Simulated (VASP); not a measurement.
# LiNbO3 (R3c) in VASP: relaxation of cell and atoms with LDA

Aim: the relaxation of cell and atoms of LiNbO3 with LDA.

Everything below comes from runs of VASP 6.6.1. Logs are shortened: lines on timing, memory, paths and dates and some standing lists are left out, and cuts for length are marked.

## (1) The cell of the first run

It takes space group R3c (No. 161, trigonal). Conventional cell: a = 5.190 Å, b = 5.190 Å, c = 14.015 Å, α = 90.00°, β = 90.00°, γ = 120.00°. Li (site symmetry 3) has 6 O at 2.08 to 2.27 Å within 2.8 Å. Nb (site symmetry 3) has 6 O at 1.88 to 2.16 Å within 2.5 Å. O (site symmetry 1) has 2 Nb at 1.88 to 2.16 Å and 2 Li at 2.08 to 2.27 Å within 2.5 Å.

## (2) Relaxation of cell and atoms, LDA

File INCAR:

```
ALGO = Normal
EDIFF = 1E-7
EDIFFG = -0.005
ENCUT = 600
GGA = CA
IBRION = 2
ISIF = 3
ISMEAR = -1
LASPH = T
LCHARG = F
LREAL = F
LWAVE = F
NELM = 60
NSW = 80
PREC = Accurate
SIGMA = 0.02
```

File KPOINTS:

```
k-points
0
Gamma
  6 6 6
```

File POSCAR:

```
LiNbO3
1.0
    2.5951449047      1.4983076093      4.6717952338
   -2.5951449047      1.4983076093      4.6717952338
    0.0000000000     -2.9966152187      4.6717952338
Li Nb O
2 2 6
Direct
    0.7816240659      0.7816240659      0.7816240659
    0.2816240659      0.2816240659      0.2816240659
    0.5004839060      0.5004839060      0.5004839060
    1.0004839060      1.0004839060      0.0004839060
    0.6107801052      0.2211568658      0.8579550572
    0.8579550572      0.6107801052      0.2211568658
    0.1107801052      0.3579550572      0.7211568658
    0.2211568658      0.8579550572      0.6107801052
    0.7211568658      0.1107801052      0.3579550572
    0.3579550572      0.7211568658      0.1107801052
```

Potentials or basis: VASP PAW LDA potentials, release 64 (Li_sv, Nb_sv, O).

The run is started by

```console
> cat potpaw_LDA.64/Li_sv/POTCAR potpaw_LDA.64/Nb_sv/POTCAR potpaw_LDA.64/O/POTCAR > POTCAR
> mpirun -np 1 vasp_std > vasp.out
```

OUTCAR:

```text
EDIFF = 1E-7
   EDIFFG = -0.005
   ENCUT = 600
   GGA = CA
   IBRION = 2
   ISIF = 3
   ISMEAR = -1
   LASPH = T
   LREAL = F
   NELM = 60
   NSW = 80
   PREC = Accurate

 ion  position               nearest neighbor table
   1  0.782  0.782  0.782-   7 2.08  10 2.08   9 2.08   5 2.27   8 2.27   6 2.27
   2  0.282  0.282  0.282-   6 2.08   8 2.08   5 2.08   9 2.27  10 2.27   7 2.27
   3  0.500  0.500  0.500-   8 1.88   6 1.88   5 1.88   9 2.16   7 2.16  10 2.16
   4  0.000  0.000  0.000-  10 1.88   7 1.88   9 1.88   5 2.16   6 2.16   8 2.16
   5  0.611  0.221  0.858-   3 1.88   2 2.08   4 2.16   1 2.27
   6  0.858  0.611  0.221-   3 1.88   2 2.08   4 2.16   1 2.27
   7  0.111  0.358  0.721-   4 1.88   1 2.08   3 2.16   2 2.27
   8  0.221  0.858  0.611-   3 1.88   2 2.08   4 2.16   1 2.27
   9  0.721  0.111  0.358-   4 1.88   1 2.08   3 2.16   2 2.27
  10  0.358  0.721  0.111-   4 1.88   1 2.08   3 2.16   2 2.27

  LATTYP: Found a trigonal (rhomboedric) cell.
 ALAT       =     5.5502588656
 COS(alpha) =     0.5627530968

  Lattice vectors:

 A1 = (   2.5951449047,   1.4983076093,   4.6717952338)
 A2 = (  -2.5951449047,   1.4983076093,   4.6717952338)
 A3 = (   0.0000000000,  -2.9966152187,   4.6717952338)

Analysis of symmetry for initial positions (statically):
=====================================================================
 Subroutine PRICEL returns:
 Original cell was already a primitive cell.

 Routine SETGRP: Setting up the symmetry group for a
 trigonal (rhombohedral) supercell.

 Subroutine GETGRP returns: Found  6 space group operations
 (whereof  3 operations were pure point group operations)
 out of a pool of 12 trial point group operations.

The static configuration has the point symmetry C_3 .
 The point group associated with its full space group is C_3v.

Analysis of symmetry for dynamics (positions and initial velocities):
=====================================================================
 Subroutine PRICEL returns:
 Original cell was already a primitive cell.

 Routine SETGRP: Setting up the symmetry group for a
 trigonal (rhombohedral) supercell.

 Subroutine GETGRP returns: Found  6 space group operations
 (whereof  3 operations were pure point group operations)
 out of a pool of 12 trial point group operations.

The dynamic configuration has the point symmetry C_3 .
 The point group associated with its full space group is C_3v.

 Subroutine INISYM returns: Found  6 space group operations
 (whereof  3 operations are pure point group operations),
 and found     1 'primitive' translations

----------------------------------------------------------------------------------------

                                     Primitive cell

  volume of cell :     108.9928

  direct lattice vectors                    reciprocal lattice vectors
     2.595144905  1.498307609  4.671795234     0.192667469  0.111236615  0.071350159
    -2.595144905  1.498307609  4.671795234    -0.192667469  0.111236615  0.071350159
     0.000000000 -2.996615219  4.671795234     0.000000000 -0.222473230  0.071350159

  length of vectors
     5.550258866  5.550258866  5.550258866     0.233634722  0.233634722  0.233634722

  position of ions in fractional coordinates (direct lattice)
     0.781624066  0.781624066  0.781624066
     0.281624066  0.281624066  0.281624066
     0.500483906  0.500483906  0.500483906
     0.000483906  0.000483906  0.000483906
     0.610780105  0.221156866  0.857955057
     0.857955057  0.610780105  0.221156866
     0.110780105  0.357955057  0.721156866
     0.221156866  0.857955057  0.610780105
     0.721156866  0.110780105  0.357955057
     0.357955057  0.721156866  0.110780105

  ion indices of the primitive-cell ions
   primitive index   ion index
                 1           1
                 2           2
                 3           3
                 4           4
                 5           5
                 6           6
                 7           7
                 8           8
                 9           9
                10          10

----------------------------------------------------------------------------------------

 KPOINTS: k-points

Automatic generation of k-mesh.
 Grid dimensions read from file:
 generate k-points for:    6    6    6

 Generating k-lattice:

  Cartesian coordinates                     Fractional coordinates (reciprocal lattice)
     0.032111245  0.018539436  0.011891693     0.166666667  0.000000000  0.000000000
    -0.032111245  0.018539436  0.011891693     0.000000000  0.166666667  0.000000000
     0.000000000 -0.037078872  0.011891693     0.000000000  0.000000000  0.166666667

  Length of vectors
     0.038939120  0.038939120  0.038939120

  Shift w.r.t. Gamma in fractional coordinates (k-lattice)
     0.000000000  0.000000000  0.000000000

 Subroutine IBZKPT returns following result:
 ===========================================

 Found     32 irreducible k-points:

 Following reciprocal coordinates:
            Coordinates               Weight
  0.000000  0.000000  0.000000      1.000000
  0.166667 -0.000000  0.000000      6.000000
  0.333333 -0.000000  0.000000      6.000000
  0.500000  0.000000  0.000000      3.000000
  0.166667  0.166667  0.000000      6.000000
  0.333333  0.166667  0.000000     12.000000
[... 16 lines left out ...]
  0.500000  0.500000  0.166667      6.000000
 -0.333333  0.500000  0.166667     12.000000
 [... further k-points ...]
   k-points           NKPTS =     32   k-points in BZ     NKDIM =     32   number of bands    NBANDS=     40
   number of dos      NEDOS =    301   number of ions     NIONS =     10
   total plane-waves  NPLWV = 110592
   dimension x,y,z NGX =    48 NGY =   48 NGZ =   48
   dimension x,y,z NGXF=    96 NGYF=   96 NGZF=   96
   ions per type =               2   2   6
   NGX,Y,Z   is equivalent  to a cutoff of  14.38, 14.38, 14.38 a.u.
   NGXF,Y,Z  is equivalent  to a cutoff of  28.75, 28.75, 28.75 a.u.
 SYSTEM =  unknown system
   PREC   = accura    normal or accurate (medium, high low for compatibility)
   ISTART =      0    job   : 0-new  1-cont  2-samecut
   ICHARG =      2    charge: 1-file 2-atom 10-const
   ISPIN  =      1    spin polarized calculation?
   LNONCOLLINEAR =      F non collinear calculations
   LSORBIT =      F    spin-orbit coupling
   LASPH  =      T    aspherical Exc in radial PAW
   ENCUT  =  600.0 eV  44.10 Ry    6.64 a.u.  11.09 11.09 11.09*2*pi/ulx,y,z
   NELM   =     60;   NELMIN=  2; NELMDL= -5     # of ELM steps
   EDIFF  = 0.1E-06   stopping-criterion for ELM
   LREAL  =      F    real-space projection
   EDIFFG = -.5E-02   stopping-criterion for IOM
   NSW    =     80    number of steps for IOM
   IBRION =      2    ionic relax: 0-MD 1-quasi-New 2-CG
   NFREE  =      1    steps in history (QN), initial steepest desc. (CG)
   ISIF   =      3    stress and relaxation
   ISYM   =      2    0-nonsym 1-usesym 2-fastsym
   POTIM  = 0.5000    time-step for ionic-motion
   TEBEG  =    0.0;   TEEND  =   0.0 temperature during run
   PSTRESS=    0.0 pullay stress
   NELECT =      68.0000    total number of electrons
   NUPDOWN=      -1.0000    fix difference up-down
   EMIN   =  10.00;   EMAX   =-10.00  energy-range for DOS
   EFERMI =   0.00;   METHOD = LEGACY
   ISMEAR =    -1;   SIGMA  =   0.02  broadening in eV -4-tet -1-fermi 0-gaus
   EFERMI_NEDOS =   21; number of points for ismear=-14 and -15
   IALGO  =     38    algorithm
   IMIX   =      4    mixing-type and parameters
     AMIX     =   0.40;   BMIX     =  1.00
     AMIX_MAG =   1.60;   BMIX_MAG =  1.00
  volume/ion in A,a.u.               =      10.90        73.55
  Fermi-wavevector in a.u.,A,eV,Ry     =   1.398874  2.643488 26.624538  1.956848
  Thomas-Fermi vector in A             =   2.521989
   LORBIT       =      0    0 simple, 1 ext, 2 COOP (PROOUT), +10 PAW based schemes
   GGA     = CA    functional components
   LHFCALC =     F    Hartree Fock is set to
   AEXX    =    0.0000 exact exchange contribution
   IVDW    =     0    specifies the selected vdW correction
   LEPSILON=     F    determine dielectric tensor
   LRPA    =     F    only Hartree local field effects (RPA)
 conjugate gradient relaxation of ions
 non-spin polarized calculation
  energy-cutoff  :      600.00
  volume of cell :      108.99
 maximum number of plane-waves:      3666
 NGX is ok and might be reduce to    48

--------------------------------------- Ionic step        1  -------------------------------------------

 number of electron      67.9999994 magnetization

 Free energy of the ion-electron system (eV)
  ---------------------------------------------------
  ext. energy  EPLUGINS =         0.00000000
  ---------------------------------------------------
  free energy    TOTEN  =       -87.40716923 eV

  energy without entropy =      -87.40716923  energy(sigma->0) =      -87.40716923

------------------------ aborting loop because EDIFF is reached ----------------------------------------

  FORCE on cell =-STRESS in cart. coord.  units (eV):
  Direction    XX          YY          ZZ          XY          YZ          ZX
  --------------------------------------------------------------------------------------
  -------------------------------------------------------------------------------------
  Total       -6.8442647     -6.8442647     -6.7542495      0.0000000      0.0000000      0.0000000
  in kB     -100.6096726   -100.6096726    -99.2864621      0.0000000      0.0000000      0.0000000
  external PRESSURE =    -100.1686024 kB  Pullay stress =       0.0000000 kB
[... 113 lines left out ...]
  FREE ENERGIE OF THE ION-ELECTRON SYSTEM (eV)
  ---------------------------------------------------
  free  energy   TOTEN  =       -87.5724508345 eV

  energy  without entropy=      -87.5724508345  energy(sigma->0) =      -87.57245083

[... ionic steps 4 to 18 ...]

--------------------------------------- Ionic step       19  -------------------------------------------

 number of electron      68.0000000 magnetization

------------------------ aborting loop because EDIFF is reached ----------------------------------------
[... 83 lines left out ...]
--------------------------------------- Ionic step       21  -------------------------------------------

 number of electron      68.0000000 magnetization

 Free energy of the ion-electron system (eV)
  ---------------------------------------------------
  ext. energy  EPLUGINS =         0.00000000
  ---------------------------------------------------
  free energy    TOTEN  =       -87.64762254 eV

  energy without entropy =      -87.64762254  energy(sigma->0) =      -87.64762254

 E-fermi :   4.2342     XC(G=0): -11.6010

 val. band max:        3.7496743233   @ k =   0.1667   0.1667   0.1667
 cond. band min:       7.2174016385   @ k =   0.0000   0.0000   0.0000
 fundamental gap:      3.4677273152
 Fermi energy:         4.2342001863

 k-point     1 :       0.0000    0.0000    0.0000
  band No.  band energies     occupation
      1     -49.9981      2.00000
      2     -49.9780      2.00000
      3     -37.4888      2.00000
      4     -37.4844      2.00000
      5     -26.5310      2.00000
      6     -26.5310      2.00000
[... 1021 lines left out ...]
     39       9.0062      0.00000
     40       9.1914      0.00000

 [... further k-points ...]

------------------------ aborting loop because EDIFF is reached ----------------------------------------

  FORCE on cell =-STRESS in cart. coord.  units (eV):
  Direction    XX          YY          ZZ          XY          YZ          ZX
  --------------------------------------------------------------------------------------
  -------------------------------------------------------------------------------------
  Total        0.0208535      0.0208535      0.0182173      0.0000000     -0.0000000     -0.0000000
  in kB        0.3302076      0.3302076      0.2884655      0.0000000     -0.0000000     -0.0000000
  external PRESSURE =       0.3162936 kB  Pullay stress =       0.0000000 kB
[... 25 lines left out ...]
  FREE ENERGIE OF THE ION-ELECTRON SYSTEM (eV)
  ---------------------------------------------------
  free  energy   TOTEN  =       -87.6476225419 eV

  energy  without entropy=      -87.6476225419  energy(sigma->0) =      -87.64762254

 reached required accuracy - stopping structural energy minimisation
```

Run time: 23 min. Hardware: 1 thread of Intel Xeon 6975P-C (Granite Rapids), shared host; peak memory 0.37 GiB.

What came out:

```
Free energy                           : -87.6476 eV
Relaxed volume                        : 10.12 Å³/atom
Relaxed cell                          : a = 5.415 Å, b = 5.415 Å, c = 5.415 Å, α = 55.74°, β = 55.74°, γ = 55.74°
Space group after relaxing (to 0.1 Å) : R3c (No. 161)
Energy gained by relaxing             : 24.0 meV/atom
Ionic steps                           : 21
Pressure after relaxing               : 0.0 GPa
Largest force after relaxing          : 0.003 eV/Å
Band gap on the k mesh                : 3.47 eV (least direct gap 3.49 eV)
```

Forces in eV/Å, atoms in the order of the input:
```
Li   0.000  0.000  0.001
Li   0.000  0.000  0.001
Nb   0.000  0.000  0.000
Nb   0.000  0.000  0.000
O   -0.003 -0.001  0.000
O    0.002 -0.002  0.000
O   -0.002 -0.002  0.000
O    0.001  0.003  0.000
O    0.003 -0.001  0.000
O   -0.001  0.003  0.000
```

Step by step:
```
step  energy change (eV)  largest force (eV/Å)  pressure (GPa)  volume (Å³)
   1              0.0000                0.2437          -10.02       108.99
   2              0.0792                1.4772           14.11        98.59
   3             -0.1653                0.6501           -0.33       104.12
   4             -0.2252                0.1633            0.35       102.25
   5             -0.2254                0.1628            0.43       102.13
   6             -0.2300                0.0965           -0.94       102.47
   7             -0.2301                0.0910           -1.20       102.53
   8             -0.2333                0.0638           -0.99       102.33
   9             -0.2385                0.0462           -0.36       101.72
  10             -0.2387                0.0653           -0.18       101.56
  11             -0.2396                0.0420           -0.07       101.41
  12             -0.2400                0.0308            0.25       100.97
  13             -0.2403                0.0080            0.13       101.14
  14             -0.2404                0.0116           -0.06       101.21
  15             -0.2404                0.0119           -0.07       101.22
  16             -0.2404                0.0091           -0.02       101.21
  17             -0.2404                0.0092            0.00       101.21
  18             -0.2404                0.0094            0.00       101.21
  19             -0.2404                0.0085            0.00       101.21
  20             -0.2404                0.0057            0.01       101.20
  21             -0.2405                0.0031            0.03       101.18
```

Final structure:
```cif
data_structure
_symmetry_space_group_name_H-M 'P 1'
_symmetry_Int_Tables_number 1
_cell_length_a 5.4152
_cell_length_b 5.4152
_cell_length_c 5.4152
_cell_angle_alpha 55.737
_cell_angle_beta 55.737
_cell_angle_gamma 55.737
_cell_volume 101.18
loop_
_atom_site_label
_atom_site_type_symbol
_atom_site_fract_x
_atom_site_fract_y
_atom_site_fract_z
_atom_site_occupancy
Li1 Li 0.78212 0.78212 0.78212 1
Li2 Li 0.28212 0.28212 0.28212 1
Nb1 Nb 0.49825 0.49825 0.49825 1
Nb2 Nb 0.99825 0.99825 0.99825 1
O1 O 0.60622 0.21800 0.86742 1
O2 O 0.86742 0.60622 0.21800 1
O3 O 0.10622 0.36742 0.71800 1
O4 O 0.21800 0.86742 0.60622 1
O5 O 0.71800 0.10622 0.36742 1
O6 O 0.36742 0.71800 0.10622 1
```

Caveat: the cutoff is under 1.25 times the usual one of these potentials, so pressure, stress and relaxed cells hold a basis-set (Pulay) error.
